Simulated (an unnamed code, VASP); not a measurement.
PtS2: VASP beside the unnamed code

```
Pt S
1.0
     4.63967    0.00000    0.00000
     0.00000    4.63967    0.00000
     0.00000    0.00000    6.94311
Pt S
2 4
Direct
  0.00000 0.00000 0.00000
  0.50000 0.50000 0.50000
  0.75000 0.75000 0.75000
  0.25000 0.25000 0.75000
  0.75000 0.25000 0.25000
  0.25000 0.75000 0.25000
```

Alike in both runs: task relaxation of cell and atoms; functional PBE; k mesh 4 × 4 × 4; occupations gaussian, width 0.1 eV; no spin polarisation.

```csv
,VASP,unnamed code
version,VASP 6.6.1,unnamed code
potentials or method,"VASP PAW PBE potentials, release 64 (Pt, S)","scalar-relativistic, plane waves, PAW"
plane-wave cutoff (eV),600,420
valence electrons in the cell,44,60
```

The unnamed code gave:

- gap on the k mesh at the Fermi level, each at its own relaxed structure (eV): none
- relaxed volume (Å³/atom): 23.47
- relaxed length of the cell vector where the two differ most in proportion (Å): 5.219

Q: Estimate VASP's values.

A: gap on the k mesh at the Fermi level, each at its own relaxed structure (eV): none; relaxed volume (Å³/atom): 23.42; relaxed length of the cell vector where the two differ most in proportion (Å): 5.155.

A gap of «none» marks a metal or a gap that the smearing closes. VASP's potentials hold 44 valence electrons a cell and the unnamed code's 60, so a difference there can come from the potentials and not from the codes.

Spin-orbit coupling is off throughout.

Time and hardware:

- unnamed code: 44 s of wall time on 1 thread of an Arm Neoverse V2, started by `dft run input.yaml --threads 1 --pin off --max-ram 2560MiB --backend cpu --events-out ev --progress --plain --runs-dir out`.

Each run was timed once on a shared host, so it is rough. The unnamed code's time covers its whole relaxation, of 9 steps. The unnamed code was a development build.
